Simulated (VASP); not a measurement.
# CaO: elastic constants with r2SCAN

CaO:

```
Ca O
1.0
     2.39744    2.39744    0.00000
    -2.39744    2.39744    0.00000
     0.00000    2.39744    2.39744
Ca O
1 1
Direct
  0.00000 0.00000 0.00000
  0.50000 0.50000 0.00000
```

```
Program                   : VASP 6.6.1
Task                      : elastic constants
Functional                : r2SCAN
Potentials or basis       : VASP PAW PBE potentials, release 64 (Ca_sv, O)
Cutoff                    : 600 eV
k mesh                    : 8 × 8 × 8
Occupations               : gaussian, width 0.01 eV
Spin                      : no spin polarisation
Dipole correction         : no
Ions in elastic constants : relaxed
Further INCAR settings    : ALGO = Normal; EDIFF = 1e-08; NBANDS = 15; IBRION = 6; POTIM = 0.015; NSW = 1; ISIF = 3
```

```
Elastic constants C11, C12, C44                         : 244, 59, 78 GPa
Voigt bulk modulus                                      : 121 GPa
Highest phonon frequency at Γ, LO-TO splitting left out : 298 cm⁻¹
```

Phonon frequencies in cm⁻¹ (negative: imaginary):
```
              q point        frequencies
(0.000, 0.000, 0.000)  0 0 0 298 298 298
```

Elastic tensor in Voigt notation (GPa, in the Cartesian axes of the cell as first typed):
```
244  59  59   0   0   0
 59 244  59   0   0   0
 59  59 244   0   0   0
  0   0   0  78   0   0
  0   0   0   0  78   0
  0   0   0   0   0  78
```

Clamped-ion elastic tensor (GPa):
```
244  59  59   0   0   0
 59 244  59   0   0   0
 59  59 244   0   0   0
  0   0   0  78   0   0
  0   0   0   0  78   0
  0   0   0   0   0  78
```

Run time: 23 min on 1 thread of Intel(R) Xeon(R) 6975P-C (Granite Rapids), with other jobs on the host, peak memory 0.28 GiB.

Note on the elastic constants: the cell is under a pressure of 0.94 GPa, the mean of the first three numbers on OUTCAR's first "in kB" line. By the convention of its IBRION = 6 tables, VASP leaves the pressure out of the nine constants of the upper-left block (C11, C12, …, C33). The slopes of stress against strain, which give the moduli and decide stability, include it. So 0.94 GPa was added to those nine, and the others, such as C44, are unchanged. That makes C11 244 GPa in place of 243, and the Voigt bulk modulus 121 GPa in place of 120.

Caveat: the PAW data sets were made with another functional, which shifts forces and pressure a little.
